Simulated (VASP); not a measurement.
# TiC in VASP: a series of runs

TiC is run at these levels: LDA; tasks: single point.

All numbers are computed with VASP 6.6.1; they aren't measurements. Logs are shortened: lines on timing, memory, paths and dates and some standing lists are left out, and cuts for length are marked.

## 1. The cell of the first run

It takes space group Fm-3m (No. 225, cubic). Conventional cell: a = 4.331 Å, b = 4.331 Å, c = 4.331 Å, α = 90.00°, β = 90.00°, γ = 90.00°. Within 2.9 Å of Ti (site symmetry m-3m) lie 6 C at 2.17 Å. C (site symmetry m-3m) has 6 Ti at 2.17 Å within 2.9 Å.

## 2. Single point, LDA

The input, INCAR:

```
  PREC = Accurate
  ENCUT = 520
  EDIFF = 1E-6
  ISMEAR = -1
  SIGMA = 0.15
  LREAL = F
  LASPH = T
  NELM = 100
  ALGO = Normal
  ISIF = 2
  LWAVE = F
  LCHARG = F
  GGA = CA
  NBANDS = 15
```

The input, KPOINTS:

```
regular mesh
0
Gamma
  26 26 26
```

The input, POSCAR:

```
TiC
1.0
    0.0000000000      2.1657188437      2.1657188437
    2.1657188437      0.0000000000      2.1657188437
    2.1657188437      2.1657188437      0.0000000000
Ti C
1 1
Direct
    0.0000000000      0.0000000000      0.0000000000
    0.5000000000      0.5000000000      0.5000000000
```

Potentials or basis: VASP PAW LDA potentials, release 64 (Ti_sv, C).

Command:

```console
$ cat potpaw_LDA.64/Ti_sv/POTCAR potpaw_LDA.64/C/POTCAR > POTCAR
$ mpirun -np 1 vasp_std > vasp.out
```

OUTCAR:

```text
PREC = Accurate
   ENCUT = 520
   EDIFF = 1E-6
   ISMEAR = -1
   LREAL = F
   LASPH = T
   NELM = 100
   ISIF = 2
   GGA = CA

 ion  position               nearest neighbor table
   1  0.000  0.000  0.000-   2 2.17   2 2.17   2 2.17   2 2.17   2 2.17   2 2.17
   2  0.500  0.500  0.500-   1 2.17   1 2.17   1 2.17   1 2.17   1 2.17   1 2.17

  LATTYP: Found a face centered cubic cell.
 ALAT       =     4.3314376874

  Lattice vectors:

 A1 = (   0.0000000000,   2.1657188437,   2.1657188437)
 A2 = (   2.1657188437,   0.0000000000,   2.1657188437)
 A3 = (   2.1657188437,   2.1657188437,   0.0000000000)

Analysis of symmetry for initial positions (statically):
=====================================================================
 Subroutine PRICEL returns:
 Original cell was already a primitive cell.

 Routine SETGRP: Setting up the symmetry group for a
 face centered cubic supercell.

 Subroutine GETGRP returns: Found 48 space group operations
 (whereof 48 operations were pure point group operations)
 out of a pool of 48 trial point group operations.

The static configuration has the point symmetry O_h .

Analysis of symmetry for dynamics (positions and initial velocities):
=====================================================================
 Subroutine PRICEL returns:
 Original cell was already a primitive cell.

 Routine SETGRP: Setting up the symmetry group for a
 face centered cubic supercell.

 Subroutine GETGRP returns: Found 48 space group operations
 (whereof 48 operations were pure point group operations)
 out of a pool of 48 trial point group operations.

The dynamic configuration has the point symmetry O_h .

 Subroutine INISYM returns: Found 48 space group operations
 (whereof 48 operations are pure point group operations),
 and found     1 'primitive' translations

----------------------------------------------------------------------------------------

                                     Primitive cell

  volume of cell :      20.3159

  direct lattice vectors                    reciprocal lattice vectors
     0.000000000  2.165718844  2.165718844    -0.230870227  0.230870227  0.230870227
     2.165718844  0.000000000  2.165718844     0.230870227 -0.230870227  0.230870227
     2.165718844  2.165718844  0.000000000     0.230870227  0.230870227 -0.230870227

  length of vectors
     3.062788961  3.062788961  3.062788961     0.399878962  0.399878962  0.399878962

  position of ions in fractional coordinates (direct lattice)
     0.000000000  0.000000000  0.000000000
     0.500000000  0.500000000  0.500000000

  ion indices of the primitive-cell ions
   primitive index   ion index
                 1           1
                 2           2

----------------------------------------------------------------------------------------

 KPOINTS: regular mesh

Automatic generation of k-mesh.
 Grid dimensions read from file:
 generate k-points for:   26   26   26

 Generating k-lattice:

  Cartesian coordinates                     Fractional coordinates (reciprocal lattice)
    -0.008879624  0.008879624  0.008879624     0.038461538  0.000000000  0.000000000
     0.008879624 -0.008879624  0.008879624     0.000000000  0.038461538  0.000000000
     0.008879624  0.008879624 -0.008879624     0.000000000  0.000000000  0.038461538

  Length of vectors
     0.015379960  0.015379960  0.015379960

  Shift w.r.t. Gamma in fractional coordinates (k-lattice)
     0.000000000  0.000000000  0.000000000

 Subroutine IBZKPT returns following result:
 ===========================================

 Found    511 irreducible k-points:

 Following reciprocal coordinates:
            Coordinates               Weight
  0.000000  0.000000  0.000000      1.000000
  0.038462  0.000000  0.000000      8.000000
  0.076923  0.000000  0.000000      8.000000
  0.115385  0.000000  0.000000      8.000000
  0.153846  0.000000  0.000000      8.000000
  0.192308  0.000000  0.000000      8.000000
[... 16 lines left out ...]
  0.346154  0.038462  0.000000     24.000000
  0.384615  0.038462  0.000000     24.000000
 [... further k-points ...]
   k-points           NKPTS =    511   k-points in BZ     NKDIM =    511   number of bands    NBANDS=     15
   number of dos      NEDOS =    301   number of ions     NIONS =      2
   total plane-waves  NPLWV =  13824
   dimension x,y,z NGX =    24 NGY =   24 NGZ =   24
   dimension x,y,z NGXF=    48 NGYF=   48 NGZF=   48
   ions per type =               1   1
   NGX,Y,Z   is equivalent  to a cutoff of  13.03, 13.03, 13.03 a.u.
   NGXF,Y,Z  is equivalent  to a cutoff of  26.05, 26.05, 26.05 a.u.
 SYSTEM =  unknown system
   PREC   = accura    normal or accurate (medium, high low for compatibility)
   ISTART =      0    job   : 0-new  1-cont  2-samecut
   ICHARG =      2    charge: 1-file 2-atom 10-const
   ISPIN  =      1    spin polarized calculation?
   LNONCOLLINEAR =      F non collinear calculations
   LSORBIT =      F    spin-orbit coupling
   LASPH  =      T    aspherical Exc in radial PAW
   ENCUT  =  520.0 eV  38.22 Ry    6.18 a.u.   5.69  5.69  5.69*2*pi/ulx,y,z
   NELM   =    100;   NELMIN=  2; NELMDL= -5     # of ELM steps
   EDIFF  = 0.1E-05   stopping-criterion for ELM
   LREAL  =      F    real-space projection
   EDIFFG = 0.1E-04   stopping-criterion for IOM
   NSW    =      0    number of steps for IOM
   IBRION =     -1    ionic relax: 0-MD 1-quasi-New 2-CG
   NFREE  =      0    steps in history (QN), initial steepest desc. (CG)
   ISIF   =      2    stress and relaxation
   ISYM   =      2    0-nonsym 1-usesym 2-fastsym
   POTIM  = 0.5000    time-step for ionic-motion
   TEBEG  =    0.0;   TEEND  =   0.0 temperature during run
   PSTRESS=    0.0 pullay stress
   NELECT =      16.0000    total number of electrons
   NUPDOWN=      -1.0000    fix difference up-down
   EMIN   =  10.00;   EMAX   =-10.00  energy-range for DOS
   EFERMI =   0.00;   METHOD = LEGACY
   ISMEAR =    -1;   SIGMA  =   0.15  broadening in eV -4-tet -1-fermi 0-gaus
   EFERMI_NEDOS =   21; number of points for ismear=-14 and -15
   IALGO  =     38    algorithm
   IMIX   =      4    mixing-type and parameters
     AMIX     =   0.40;   BMIX     =  1.00
     AMIX_MAG =   1.60;   BMIX_MAG =  1.00
  volume/ion in A,a.u.               =      10.16        68.55
  Fermi-wavevector in a.u.,A,eV,Ry     =   1.511829  2.856943 31.097854  2.285628
  Thomas-Fermi vector in A             =   2.621834
   LORBIT       =      0    0 simple, 1 ext, 2 COOP (PROOUT), +10 PAW based schemes
   GGA     = CA    functional components
   LHFCALC =     F    Hartree Fock is set to
   AEXX    =    0.0000 exact exchange contribution
   IVDW    =     0    specifies the selected vdW correction
   LEPSILON=     F    determine dielectric tensor
   LRPA    =     F    only Hartree local field effects (RPA)
 non-spin polarized calculation
  energy-cutoff  :      520.00
  volume of cell :       20.32
 maximum number of plane-waves:       568
   NGX = 11   NGY = 11   NGZ = 11

 number of electron      16.0000000 magnetization

 Free energy of the ion-electron system (eV)
  ---------------------------------------------------
  ext. energy  EPLUGINS =         0.00000000
  ---------------------------------------------------
  free energy    TOTEN  =       -20.51550693 eV

  energy without entropy =      -20.48999317  energy(sigma->0) =      -20.50275005

 E-fermi :   9.2154     XC(G=0): -12.9766

 val. band max:        9.1987741234   @ k =   0.1154   0.0769   0.0000
 cond. band min:       9.2203254101   @ k =   0.4615   0.4231   0.0000
 fundamental gap:      0.0215512866
 Fermi energy:         9.2153522525

 k-point     1 :       0.0000    0.0000    0.0000
  band No.  band energies     occupation
      1     -46.6415      2.00000
      2     -23.0483      2.00000
      3     -23.0483      2.00000
      4     -23.0483      2.00000
      5      -2.9795      2.00000
      6       9.8642      0.02610
      7       9.8642      0.02610
      8       9.8642      0.02610
      9      10.9181      0.00002
     10      10.9181      0.00002
     11      10.9181      0.00002
     12      10.9464      0.00002
     13      10.9464      0.00002
     14      19.8333      0.00000
     15      23.2816      0.00000

 k-point     2 :       0.0385    0.0000    0.0000
  band No.  band energies     occupation
      1     -46.6404      2.00000
      2     -23.0561      2.00000
      3     -23.0491      2.00000
      4     -23.0491      2.00000
      5      -2.9456      2.00000
      6       9.6842      0.08415
      7       9.8227      0.03428
      8       9.8227      0.03428
      9      10.4153      0.00067
     10      10.4153      0.00067
     11      11.0216      0.00001
     12      11.5399      0.00000
     13      11.5399      0.00000
     14      19.8926      0.00000
     15      23.2991      0.00000

 k-point     3 :       0.0769    0.0000    0.0000
  band No.  band energies     occupation
      1     -46.6371      2.00000
      2     -23.0790      2.00000
      3     -23.0512      2.00000
      4     -23.0512      2.00000
      5      -2.8447      2.00000
      6       9.2649      0.83636
      7       9.5383      0.20816
      8       9.5383      0.20816
      9      10.2056      0.00271
     10      10.2056      0.00271
     11      11.2210      0.00000
     12      12.1798      0.00000
     13      12.1798      0.00000
     14      20.0583      0.00000
     15      23.3356      0.00000

 k-point     4 :       0.1154    0.0000    0.0000
  band No.  band energies     occupation
      1     -46.6318      2.00000
      2     -23.1154      2.00000
      3     -23.0547      2.00000
      4     -23.0547      2.00000
      5      -2.6793      2.00000
      6       8.7294      1.92460
      7       9.0630      1.46815
      8       9.0630      1.46815
      9      10.2636      0.00184
     10      10.2636      0.00184
     11      11.4198      0.00000
     12      12.8344      0.00000
     13      12.8344      0.00000
     14      20.2922      0.00000
     15      23.3536      0.00000
[... 307 lines left out ...]
 k-point    22 :       0.3077    0.0385    0.0000
  band No.  band energies     occupation
      1     -46.5913      2.00000
      2     -23.3816      2.00000
      3     -23.0879      2.00000
      4     -23.0788      2.00000
      5      -1.1901      2.00000
      6       5.7434      2.00000
      7       7.0610      2.00000
      8       7.2477      2.00000
      9      11.0688      0.00001
     10      11.3925      0.00000
     11      12.3391      0.00000
     12      15.4053      0.00000
     13      16.0126      0.00000
     14      19.8812      0.00000
     15      24.0690      0.00000

 k-point    23 :       0.3462    0.0385    0.0000
  band No.  band energies     occupation
      1     -46.5827      2.00000
      2     -23.4372      2.00000
      3     -23.0928      2.00000
      4     -23.0851      2.00000
      5      -0.7795      2.00000
      6       5.1368      2.00000
      7       6.8012      2.00000
      8       6.9621      2.00000
      9      11.3274      0.00000
     10      11.6237      0.00000
     11      12.5565      0.00000
     12      15.9323      0.00000
     13      16.4825      0.00000
     14      19.3098      0.00000
     15      24.5297      0.00000

 k-point    24 :       0.3846    0.0385    0.0000
  band No.  band energies     occupation
      1     -46.5752      2.00000
      2     -23.4851      2.00000
      3     -23.0967      2.00000
      4     -23.0910      2.00000
      5      -0.3641      2.00000
      6       4.5676      2.00000
      7       6.5978      2.00000
      8       6.7289      2.00000
      9      11.5741      0.00000
     10      11.8286      0.00000
     11      12.7842      0.00000
     12      16.4016      0.00000
     13      16.8585      0.00000
     14      18.7430      0.00000
     15      24.8479      0.00000

 [... further k-points ...]

------------------------ aborting loop because EDIFF is reached ----------------------------------------

  FORCE on cell =-STRESS in cart. coord.  units (eV):
  Direction    XX          YY          ZZ          XY          YZ          ZX
  --------------------------------------------------------------------------------------
  -------------------------------------------------------------------------------------
  Total       -1.5127718     -1.5127718     -1.5127718     -0.0000000     -0.0000000      0.0000000
  in kB     -119.3020189   -119.3020189   -119.3020189     -0.0000000     -0.0000000      0.0000000
  external PRESSURE =    -119.3020189 kB  Pullay stress =       0.0000000 kB

 VOLUME and BASIS-vectors are now :
 -----------------------------------------------------------------------------
  energy-cutoff  :      520.00
  volume of cell :       20.32
      direct lattice vectors                 reciprocal lattice vectors
     0.000000000  2.165718844  2.165718844    -0.230870227  0.230870227  0.230870227
     2.165718844  0.000000000  2.165718844     0.230870227 -0.230870227  0.230870227
     2.165718844  2.165718844  0.000000000     0.230870227  0.230870227 -0.230870227

 POSITION                                       TOTAL-FORCE (eV/Angst)
 -----------------------------------------------------------------------------------
      0.00000      0.00000      0.00000        -0.000000     -0.000000     -0.000000
      2.16572      2.16572      2.16572         0.000000      0.000000      0.000000
 -----------------------------------------------------------------------------------
    total drift:                                0.000000     -0.000000     -0.000000

  FREE ENERGIE OF THE ION-ELECTRON SYSTEM (eV)
  ---------------------------------------------------
  free  energy   TOTEN  =       -20.5155069257 eV

  energy  without entropy=      -20.4899931724  energy(sigma->0) =      -20.50275005
```

It took 80 s on 1 thread of Intel Xeon 8481C, shared host; peak memory 0.26 GiB.

Results:

| Quantity | Value |
| --- | --- |
| Free energy | -20.5155 eV |
| Pressure | -11.9 GPa |
| Band gap on the k mesh | zero (bands 8 and 9 overlap by 1.05 eV) |

Caveat: the cell stands under tension.

## 3. Single point, LDA

The input, INCAR:

```
PREC = Accurate
ENCUT = 520
EDIFF = 1E-6
ISMEAR = -1
SIGMA = 0.15
LREAL = F
LASPH = T
NELM = 80
ALGO = Normal
ISIF = 2
LWAVE = F
LCHARG = F
GGA = CA
NBANDS = 15
```

KPOINTS is that of step 2.

Changes to POSCAR since step 2:

```diff
@@ -9,2 +9,2 @@
     0.0000000000      0.0000000000      0.0000000000
-    0.5000000000      0.5000000000      0.5000000000
+    0.5023087023      0.5023087023      0.4976912977
```

Potentials or basis: VASP PAW LDA potentials, release 64 (Ti_sv, C).

Command:

```console
$ cat potpaw_LDA.64/Ti_sv/POTCAR potpaw_LDA.64/C/POTCAR > POTCAR
$ mpirun -np 1 vasp_std > vasp.out
```

It took 3.6 min on 1 thread of Intel Xeon 8481C, shared host; peak memory 0.49 GiB.

It converged, with:

```
Free energy            : -20.5151 eV
Pressure               : -11.9 GPa
Largest force          : 0.090 eV/Å
Band gap on the k mesh : zero (bands 8 and 9 overlap by 1.05 eV)
```

Forces in eV/Å, atoms in the order of the input:
```
Ti   0.000  0.000  0.090
C    0.000  0.000 -0.090
```

Levels at points of the mesh, in eV from the Fermi level:
```tsv
k point	band 5	band 6	band 7	band 8	band 9	band 10	band 11	band 12
(0.00, 0.00, 0.00)	-12.20	0.65	0.65	0.65	1.63	1.71	1.71	1.73
(0.50, 0.00, 0.00)	-8.66	-5.81	-2.88	-2.88	2.89	2.89	4.08	8.15
(0.50, 0.50, 0.00)	-9.91	-3.36	-1.66	0.01	0.01	2.74	3.49	3.49
(0.00, 0.50, 0.50)	-9.91	-3.36	-1.66	0.01	0.01	2.74	3.49	3.49
```

Caveat: the cell stands under tension.

## 4. Single point, LDA

The input, INCAR:

```
SYSTEM = TiC
  PREC = Accurate
  ENCUT = 520
  EDIFF = 1E-7
  ISMEAR = -1
  SIGMA = 0.15
  LREAL = .FALSE.
  LASPH = .TRUE.
  NELM = 100
  ALGO = Normal
  ISIF = 2
  LWAVE = .FALSE.
  LCHARG = .FALSE.
  NBANDS = 15
```

The input, KPOINTS:

```
Automatic mesh
0
G
  26 26 26
  0 0 0
```

Changes to POSCAR since step 3:

```diff
@@ -9,2 +9,2 @@
     0.0000000000      0.0000000000      0.0000000000
-    0.5023087023      0.5023087023      0.4976912977
+    0.4976912977      0.4976912977      0.5023087023
```

Command:

```console
$ cat potpaw_LDA.64/Ti_sv/POTCAR potpaw_LDA.64/C/POTCAR > POTCAR
$ mpirun -np 1 vasp_std > vasp.out
```

It took 4.1 min on 1 thread of Intel Xeon 8481C, shared host; peak memory 0.49 GiB.

Results (log left out):

```yaml
Free_energy: -20.5151 eV
Pressure: -11.8 GPa
Largest_force: 0.090 eV/Å
Band_gap_on_the_k_mesh: zero (bands 8 and 9 overlap by 1.05 eV)
```

Forces on the atoms (eV/Å):
```
Ti   0.000  0.000 -0.090
C    0.000  0.000  0.090
```

Levels at points of the mesh, in eV from the Fermi level:
```tsv
k point	band 6	band 7	band 8	band 9	band 10	band 11
(0.00, 0.00, 0.00)	0.64	0.64	0.65	1.63	1.71	1.71
(0.50, 0.00, 0.00)	-5.81	-2.88	-2.88	2.89	2.89	4.08
(0.50, 0.50, 0.00)	-3.35	-1.66	0.01	0.01	2.73	3.49
(0.00, 0.50, 0.50)	-3.36	-1.66	0.01	0.01	2.74	3.49
```

Caveat: the cell stands under tension.

The gap in the log of VASP goes by the Fermi energy; the results here count the filled bands.